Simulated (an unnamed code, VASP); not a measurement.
# TaTl6: VASP beside the unnamed code

```xyz
7
Lattice="-4.1978 4.1978 4.1978 4.1978 -4.1978 4.1978 4.1978 4.1978 -4.1978" Properties=species:S:1:pos:R:3 pbc="T T T"
Ta    0.0000    0.0000    0.0000
Tl    0.0000    0.0000    5.6520
Tl    0.0000    0.0000    2.7436
Tl    2.7436    0.0000    0.0000
Tl    5.6520    0.0000    0.0000
Tl    0.0000    5.6520    0.0000
Tl    0.0000    2.7436    0.0000
```

Change from the starting cell: species swapped into the MoF6 type (Im-3m, No. 229).

Alike in both runs: functional PBE; k mesh 6 × 6 × 6; occupations gaussian, width 0.1 eV; no spin polarisation.

The unnamed code relaxed the structure, and its values are those at the end. VASP's run is a single point on that final structure, the one shown.

|  | VASP | unnamed code |
| --- | --- | --- |
| version | VASP 6.6.1 | unnamed code |
| potentials or method | VASP PAW PBE potentials, release 64 (Ta_pv, Tl_d) | scalar-relativistic, plane waves, PAW |
| plane-wave cutoff (eV) | 520 | 420 |
| valence electrons in the cell | 89 | 91 |

|  | VASP | unnamed code | unnamed code less VASP |
| --- | --- | --- | --- |
| gap on the k mesh at the Fermi level (eV) | none | none | - |
| pressure (GPa) | -0.1 | 0.0 | +0.05 |
| rms of the force components (eV/Å) | 0.003 | 0.000 | -0.0031 |

A gap of «none» marks a metal or a gap that the smearing closes. VASP's potentials hold 89 valence electrons a cell and the unnamed code's 91, so a difference there can come from the potentials and not from the codes.

Neither program's run includes spin-orbit coupling.

Time and hardware:

|  | VASP | unnamed code |
| --- | --- | --- |
| wall time | not given | 95 s |
| run on | 1 core | 1 thread |
| processor | AMD EPYC 9R14 (Zen 4) | Arm Neoverse N1 |
| launch command | `mpirun -np 1 vasp_std > vasp.out` | `dft run input.yaml --threads 1 --pin off --max-ram 2560MiB --backend cpu --events-out ev --progress --plain --runs-dir out` |

Each time is that of a single run on a host shared with other jobs, which can slow it. The unnamed code's time covers its whole relaxation, of 4 steps. The unnamed code was a development build.
